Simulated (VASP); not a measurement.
A run of VASP 6.6.1 is set up as follows.

Contents of INCAR:

```
SYSTEM = Ge2N3
ALGO = Normal
EDIFF = 1E-6
ENCUT = 600
GGA = PE
GGA_COMPAT = .FALSE.
ISIF = 2
ISMEAR = 0
LASPH = .TRUE.
LCHARG = .FALSE.
LREAL = .FALSE.
LWAVE = .FALSE.
NBANDS = 54
NELM = 120
PREC = Accurate
SIGMA = 0.1
```

Contents of KPOINTS:

```
k-points
0
G
  12 12 12
  0 0 0
```

POSCAR

```
Ge2N3
1.0
    2.5286224984      1.4599008801      4.5502560965
   -2.5286224984      1.4599008801      4.5502560965
    0.0000000000     -2.9198017603      4.5502560965
Ge N
4 6
Direct
    0.3562849050      0.3562849050      0.3562849050
    0.1437150950      0.1437150950      0.1437150950
    0.6437150950      0.6437150950      0.6437150950
    0.8562849050      0.8562849050      0.8562849050
    0.5516078969      0.9483921031      0.2500000000
    0.2500000000      0.5516078969      0.9483921031
    0.9483921031      0.2500000000      0.5516078969
    0.4483921031      0.0516078969      0.7500000000
    0.7500000000      0.4483921031      0.0516078969
    0.0516078969      0.7500000000      0.4483921031
```

Potentials or basis: VASP PAW PBE potentials, release 64 (Ge_d, N).

Command:

```bash
$ cat potpaw_PBE.64/Ge_d/POTCAR potpaw_PBE.64/N/POTCAR > POTCAR
$ mpirun -np 1 vasp_std > vasp.out
```

Problem. Estimate the band gap on the k mesh.

Solution. Zero (bands 43 and 44 overlap by 0.60 eV).

Problem. Estimate the pressure.

Solution. -0.1 GPa.

Stress tensor (GPa, compression positive):
```
-0.18  0.00  0.00
 0.00 -0.18  0.00
 0.00  0.00 -0.09
```

Time and hardware: the PBE single point behind this (10 atoms in its input) took 60 min of wall time on one MPI rank of virtual AMD Turin. The host was shared with other jobs.
